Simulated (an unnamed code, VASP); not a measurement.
## Two plane-wave programs on BP

```
CELL_PARAMETERS angstrom
-0.00785 2.27488 2.27488
2.27488 -0.00785 2.27488
2.27488 2.27488 -0.00785
ATOMIC_POSITIONS crystal
B 0.99986 0.99986 0.99986
P 0.25014 0.25014 0.25014
```

Change from the starting cell: strained cell.

Alike in both runs: functional PBEsol; k mesh 9 × 9 × 9; occupations gaussian, width 0.02 eV; no spin polarisation.

The unnamed code relaxed the structure, and its values are those at the end. VASP's run is a single point on that final structure, the one shown.

|  | VASP | unnamed code |
| --- | --- | --- |
| version | VASP 6.6.1 | unnamed code |
| potentials or method | VASP PAW PBE potentials, release 64 (B, P), cutoff 500 eV | scalar-relativistic, plane waves, PAW |
| valence electrons in the cell | 8 | 8 |

The unnamed code gave:

```
gap on the k mesh at the Fermi level (eV) : 1.14
least direct gap on the mesh (eV)         : 3.29
pressure (GPa)                            : -4.0
```

Q: Estimate VASP's values.

A: gap on the k mesh at the Fermi level (eV): 1.13; least direct gap on the mesh (eV): 3.28; pressure (GPa): -3.9.

VASP's potentials were made for PBE, not for PBEsol, and the unnamed code warns of the same on its side. The functional is the same, so the differences come from potentials, cutoffs and numerics. The unnamed code's warnings: stress scf threshold loose.

Time and hardware:

- unnamed code: 3 s of wall time on 3 threads of an Intel Xeon at 2.3 GHz, started by `dft run input.yaml --threads 3 --pin off --max-ram 6144MiB --backend cpu --events-out ev --progress --plain --runs-dir out`.

Each time is that of a single run on a host shared with other jobs, which can slow it. The unnamed code's time covers its whole relaxation, of 4 steps. The unnamed code was a development build.
